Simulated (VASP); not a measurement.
Input of a VASP 6.6.1 run:

The input INCAR:

```
SYSTEM = BiW
PREC = Accurate
ENCUT = 520
EDIFF = 1E-7
ISMEAR = -1
SIGMA = 0.1
LREAL = .FALSE.
LASPH = .TRUE.
NELM = 60
ALGO = Normal
ISIF = 2
LWAVE = .FALSE.
LCHARG = .FALSE.
GGA = PE
NBANDS = 22
```

KPOINTS

```
regular mesh
0
G
  12 12 12
  0 0 0
```

File POSCAR:

```
BiW
1.0
    3.2477970882      0.0000000000      0.0000000000
    0.0000000000      3.2477970882      0.0000000000
    0.0000000000      0.0000000000      3.2477970882
W Bi
1 1
Direct
    0.0000000000      0.0000000000      0.0000000000
    0.5000000000      0.5000000000      0.5000000000
```

Potentials or basis: VASP PAW PBE potentials, release 64 (W_sv, Bi_d).

The run is started by

```bash
$ cat potpaw_PBE.64/W_sv/POTCAR potpaw_PBE.64/Bi_d/POTCAR > POTCAR
$ mpirun -np 1 vasp_std > vasp.out
```

Question: Predict the pressure.

Answer: 38.3 GPa.

Question: Estimate the band gap on the k mesh.

Answer: Zero (an odd number of electrons rules out a gap without spin polarisation).

Caveat: the cell stands under pressure; spin-orbit coupling is left out, which moves the levels of the heavy elements.

Timing: the PBE single point behind this (2 atoms in its input) took 26 s of wall time on one MPI rank of Intel Xeon Platinum 8259CL (Skylake/Cascade Lake). The host was shared, so the time is rough.
